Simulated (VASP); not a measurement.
# TaN (P-62m) in VASP: further runs, part 2 of 2

VASP 6.6.1.

**3. Single point, PBE**

INCAR

```
PREC = Accurate ; ENCUT = 520
EDIFF = 1E-7 ; ISMEAR = 0
SIGMA = 0.1 ; LREAL = False
LASPH = True ; NELM = 100
ALGO = Normal ; ISIF = 2
LWAVE = False ; LCHARG = False
GGA = PE ; ISYM = 0
NBANDS = 33
```

KPOINTS

```
Automatic mesh
0
Gamma
  12 7 8
```

POSCAR

```
TaN
1.0
    2.9226469588      0.0000000000      0.0000000000
    0.0000000000      5.2258908357      0.0000000000
    0.0000000000     -2.6129454179      4.5257542211
Ta N
3 3
Direct
    0.5000000000      0.6666666667      0.3333333333
    0.5000000000      0.3333333333      0.6666666667
    0.0000000000      0.0000000000      0.0000000000
    0.0000000000      0.0000000000      0.3924947651
    0.0000000000      0.6075052349      0.6075052349
    0.0000000000      0.3924947651      0.0000000000
```

Potentials or basis: VASP PAW PBE potentials, release 64 (Ta_pv, N).

Command:

```
$ cat potpaw_PBE.64/Ta_pv/POTCAR potpaw_PBE.64/N/POTCAR > POTCAR
$ mpirun -np 1 vasp_std > vasp.out
```

OUTCAR:

```text
PREC = Accurate
   ENCUT = 520
   EDIFF = 1E-7
   ISMEAR = 0
   LREAL = False
   LASPH = True
   NELM = 100
   ISIF = 2
   GGA = PE
   ISYM = 0

 ion  position               nearest neighbor table
   1  0.500  0.667  0.333-   4 2.17   4 2.17   6 2.17   6 2.17   5 2.17   5 2.17   2 3.02   2 3.02
                             2 3.02   3 3.35   3 3.35   3 3.35   3 3.35   3 3.35   3 3.35
   2  0.500  0.333  0.667-   6 2.17   6 2.17   4 2.17   4 2.17   5 2.17   5 2.17   1 3.02   1 3.02
                             1 3.02   3 3.35   3 3.35   3 3.35   3 3.35   3 3.35   3 3.35
   3  0.000  0.000  0.000-   5 2.05   6 2.05   4 2.05   2 3.35   1 3.35   1 3.35   2 3.35   1 3.35
                             1 3.35   2 3.35   2 3.35   2 3.35   1 3.35   1 3.35   2 3.35
   4  0.000  0.000  0.392-   3 2.05   1 2.17   1 2.17   2 2.17   2 2.17
   5  0.000  0.608  0.608-   3 2.05   2 2.17   2 2.17   1 2.17   1 2.17
   6  0.000  0.392  0.000-   3 2.05   2 2.17   2 2.17   1 2.17   1 2.17

IMPORTANT INFORMATION: All symmetrisations will be switched off!
NOSYMM: (Re-)initialisation of all symmetry stuff for point group C_1.

----------------------------------------------------------------------------------------

                                     Primitive cell

  volume of cell :      69.1238

  direct lattice vectors                    reciprocal lattice vectors
     2.922646959  0.000000000  0.000000000     0.342155592  0.000000000  0.000000000
     0.000000000  5.225890836  0.000000000     0.000000000  0.191354935  0.110478823
     0.000000000 -2.612945418  4.525754221     0.000000000  0.000000000  0.220957646

  length of vectors
     2.922646959  5.225890836  5.225890836     0.342155592  0.220957646  0.220957646

  position of ions in fractional coordinates (direct lattice)
     0.500000000  0.666666667  0.333333333
     0.500000000  0.333333333  0.666666667
     0.000000000  0.000000000  0.000000000
     0.000000000  0.000000000  0.392494765
     0.000000000  0.607505235  0.607505235
     0.000000000  0.392494765  0.000000000

  ion indices of the primitive-cell ions
   primitive index   ion index
                 1           1
                 2           2
                 3           3
                 4           4
                 5           5
                 6           6

----------------------------------------------------------------------------------------

 KPOINTS: Automatic mesh

Automatic generation of k-mesh.
 Grid dimensions read from file:
 generate k-points for:   12    7    8

 Generating k-lattice:

  Cartesian coordinates                     Fractional coordinates (reciprocal lattice)
     0.028512966  0.000000000  0.000000000     0.083333333  0.000000000  0.000000000
     0.000000000  0.027336419  0.015782689     0.000000000  0.142857143 -0.000000000
     0.000000000  0.000000000  0.027619706     0.000000000  0.000000000  0.125000000

  Length of vectors
     0.028512966  0.031565378  0.027619706

  Shift w.r.t. Gamma in fractional coordinates (k-lattice)
     0.000000000  0.000000000  0.000000000

 -----------------------------------------------------------------------------
|                                                                             |
|           W    W    AA    RRRRR   N    N  II  N    N   GGGG   !!!           |
|           W    W   A  A   R    R  NN   N  II  NN   N  G    G  !!!           |
[... 24 lines left out ...]
            Coordinates               Weight
  0.000000  0.000000  0.000000      1.000000
  0.083333  0.000000  0.000000      2.000000
  0.166667  0.000000  0.000000      2.000000
  0.250000  0.000000  0.000000      2.000000
  0.333333  0.000000  0.000000      2.000000
  0.416667  0.000000  0.000000      2.000000
[... 16 lines left out ...]
  0.250000  0.285714 -0.000000      2.000000
  0.333333  0.285714 -0.000000      2.000000
 [... further k-points ...]
   k-points           NKPTS =    338   k-points in BZ     NKDIM =    338   number of bands    NBANDS=     33
   number of dos      NEDOS =    301   number of ions     NIONS =      6
   total plane-waves  NPLWV =  38400
   dimension x,y,z NGX =    24 NGY =   40 NGZ =   40
   dimension x,y,z NGXF=    48 NGYF=   80 NGZF=   80
   ions per type =               3   3
   NGX,Y,Z   is equivalent  to a cutoff of  13.65, 12.72, 12.72 a.u.
   NGXF,Y,Z  is equivalent  to a cutoff of  27.30, 25.45, 25.45 a.u.
 SYSTEM =  unknown system
   PREC   = accura    normal or accurate (medium, high low for compatibility)
   ISTART =      0    job   : 0-new  1-cont  2-samecut
   ICHARG =      2    charge: 1-file 2-atom 10-const
   ISPIN  =      1    spin polarized calculation?
   LNONCOLLINEAR =      F non collinear calculations
   LSORBIT =      F    spin-orbit coupling
   LASPH  =      T    aspherical Exc in radial PAW
   ENCUT  =  520.0 eV  38.22 Ry    6.18 a.u.   5.43  9.72  9.72*2*pi/ulx,y,z
   NELM   =    100;   NELMIN=  2; NELMDL= -5     # of ELM steps
   EDIFF  = 0.1E-06   stopping-criterion for ELM
   LREAL  =      F    real-space projection
   EDIFFG = 0.1E-05   stopping-criterion for IOM
   NSW    =      0    number of steps for IOM
   IBRION =     -1    ionic relax: 0-MD 1-quasi-New 2-CG
   NFREE  =      0    steps in history (QN), initial steepest desc. (CG)
   ISIF   =      2    stress and relaxation
   ISYM   =      0    0-nonsym 1-usesym 2-fastsym
   POTIM  = 0.5000    time-step for ionic-motion
   TEBEG  =    0.0;   TEEND  =   0.0 temperature during run
   PSTRESS=    0.0 pullay stress
   NELECT =      48.0000    total number of electrons
   NUPDOWN=      -1.0000    fix difference up-down
   EMIN   =  10.00;   EMAX   =-10.00  energy-range for DOS
   EFERMI =   0.00;   METHOD = LEGACY
   ISMEAR =     0;   SIGMA  =   0.10  broadening in eV -4-tet -1-fermi 0-gaus
   EFERMI_NEDOS =   21; number of points for ismear=-14 and -15
   IALGO  =     38    algorithm
   IMIX   =      4    mixing-type and parameters
     AMIX     =   0.40;   BMIX     =  1.00
     AMIX_MAG =   1.60;   BMIX_MAG =  1.00
  volume/ion in A,a.u.               =      11.52        77.75
  Fermi-wavevector in a.u.,A,eV,Ry     =   1.449704  2.739543 28.594574  2.101642
  Thomas-Fermi vector in A             =   2.567400
   LORBIT       =      0    0 simple, 1 ext, 2 COOP (PROOUT), +10 PAW based schemes
   GGA     = PE    functional components
   LHFCALC =     F    Hartree Fock is set to
   AEXX    =    0.0000 exact exchange contribution
   IVDW    =     0    specifies the selected vdW correction
   LEPSILON=     F    determine dielectric tensor
   LRPA    =     F    only Hartree local field effects (RPA)
 non-spin polarized calculation
 Gauss-broadening in eV      SIGMA  =   0.10
  energy-cutoff  :      520.00
  volume of cell :       69.12
 maximum number of plane-waves:      1895
 NGX is ok and might be reduce to    24

 number of electron      48.0000002 magnetization

 Free energy of the ion-electron system (eV)
  ---------------------------------------------------
  ext. energy  EPLUGINS =         0.00000000
  ---------------------------------------------------
  free energy    TOTEN  =       -67.49637176 eV

  energy without entropy =      -67.49255675  energy(sigma->0) =      -67.49446425

 E-fermi :   8.2412     XC(G=0): -12.9216

 val. band max:        8.2367352736   @ k =   0.3333   0.0000   0.1250
 cond. band min:       8.2953133357   @ k =  -0.4167   0.0000   0.2500
 fundamental gap:      0.0585780621
 Fermi energy:         8.2412107383

 k-point     1 :       0.0000    0.0000    0.0000
  band No.  band energies     occupation
      1     -28.0759      2.00000
      2     -28.0756      2.00000
      3     -27.7394      2.00000
      4     -27.7385      2.00000
      5     -27.5731      2.00000
      6     -27.4738      2.00000
[... 853 lines left out ...]
     32      11.7072      0.00000
     33      13.0964      0.00000

 [... further k-points ...]
[... 5 lines left out ...]
  --------------------------------------------------------------------------------------
  -------------------------------------------------------------------------------------
  Total        0.2532699      0.3548707      0.2925020      0.0000002      0.0056896      0.0000000
  in kB        5.8703828      8.2253243      6.7797190      0.0000054      0.1318754      0.0000010
  external PRESSURE =       6.9584754 kB  Pullay stress =       0.0000000 kB

 VOLUME and BASIS-vectors are now :
 -----------------------------------------------------------------------------
  energy-cutoff  :      520.00
  volume of cell :       69.12
      direct lattice vectors                 reciprocal lattice vectors
     2.922646959  0.000000000  0.000000000     0.342155592  0.000000000  0.000000000
     0.000000000  5.225890836  0.000000000     0.000000000  0.191354935  0.110478823
     0.000000000 -2.612945418  4.525754221     0.000000000  0.000000000  0.220957646

 POSITION                                       TOTAL-FORCE (eV/Angst)
 -----------------------------------------------------------------------------------
      1.46132      2.61295      1.50858         0.000000      0.008195     -0.038850
      1.46132     -0.00000      3.01717         0.000000      0.014063      0.037090
      0.00000      0.00000      0.00000         0.000000     -0.030458      0.004535
      0.00000     -1.02557      1.77633         0.000000     -0.001346      0.011652
      0.00000      1.58738      2.74942         0.000000      0.000752     -0.011950
      0.00000      2.05113      0.00000        -0.000000      0.008794     -0.002479
 -----------------------------------------------------------------------------------
    total drift:                               -0.000000      0.000011     -0.000009

  FREE ENERGIE OF THE ION-ELECTRON SYSTEM (eV)
  ---------------------------------------------------
  free  energy   TOTEN  =       -67.4963717602 eV

  energy  without entropy=      -67.4925567451  energy(sigma->0) =      -67.49446425
```

stdout:

```text
POSCAR found type information on POSCAR TaN
 POSCAR found :  2 types and       6 ions
 scaLAPACK will be used
 LDA part: xc-table for (Slater+PW92), standard interpolation
 -----------------------------------------------------------------------------
|                                                                             |
|           W    W    AA    RRRRR   N    N  II  N    N   GGGG   !!!           |
|           W    W   A  A   R    R  NN   N  II  NN   N  G    G  !!!           |
|           W    W  A    A  R    R  N N  N  II  N N  N  G       !!!           |
|           W WW W  AAAAAA  RRRRR   N  N N  II  N  N N  G  GGG   !            |
|           WW  WW  A    A  R   R   N   NN  II  N   NN  G    G                |
|           W    W  A    A  R    R  N    N  II  N    N   GGGG   !!!           |
|                                                                             |
|     Your reciprocal lattice and k-lattice belong to different lattice       |
|     classes:                                                                |
|                                                                             |
|        The reciprocal lattice is hexagonal,                                 |
|        whereas your k-lattice is simple monoclinic.                         |
|                                                                             |
|     Results are often still useful ...                                      |
|                                                                             |
 -----------------------------------------------------------------------------

 POSCAR, INCAR and KPOINTS ok, starting setup
 FFT: planning ... GRIDC
 FFT: planning ... GRID_SOFT
 FFT: planning ... GRID
 WAVECAR not read
 entering main loop
```

Wall time 4.6 min (1 thread of Intel Xeon 6975P-C (Granite Rapids), shared host); peak memory 0.65 GiB.

What came out:

```
Free energy            : -67.4964 eV
Pressure               : 0.7 GPa
Largest force          : 0.040 eV/Å
Band gap on the k mesh : zero (bands 24 and 25 overlap by 3.08 eV)
```

Forces in eV/Å, atoms in the order of the input:
```
Ta   0.000  0.008 -0.039
Ta   0.000  0.014  0.037
Ta   0.000 -0.030  0.005
N    0.000 -0.001  0.012
N    0.000  0.001 -0.012
N    0.000  0.009 -0.002
```

Caveat: spin-orbit coupling is left out, which moves the levels of the heavy elements.

The gap in the log of VASP goes by the Fermi energy; the results here count the filled bands.